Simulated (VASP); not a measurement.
Rh: single point with PBE

Rh:

```xyz
1
Lattice="0.0000 1.8760 1.8760 1.8760 0.0000 1.8760 1.8760 1.8760 0.0000" Properties=species:S:1:pos:R:3 pbc="T T T"
Rh    0.0000    0.0000    0.0000
```

```
Program             : VASP 6.6.1
Task                : single point
Functional          : PBE
Potentials or basis : VASP PAW PBE potentials, release 64 (Rh_pv)
Cutoff              : 520 eV
k mesh              : 22 × 22 × 22
Occupations         : gaussian, width 0.15 eV
Spin                : collinear spin, ferromagnetic start
Starting moments    : [0.25] μB
Fixed moment        : 0.25 μB
```

| Property | Result |
| --- | --- |
| Pressure | 19.3 GPa |
| Net moment | 0.25 μB per cell |
| Site moments | Rh +0.25 μB |
| Valence electrons inside the program's atomic spheres | Rh 13.87 |

It took 74 s on 1 thread of AMD EPYC 9R45 96-Core Processor (Zen 5) (shared host), peak memory 0.19 GiB.

Caveat: the cell stands under pressure; the total moment is fixed, so each spin has its own Fermi level and the state may be an excited one.
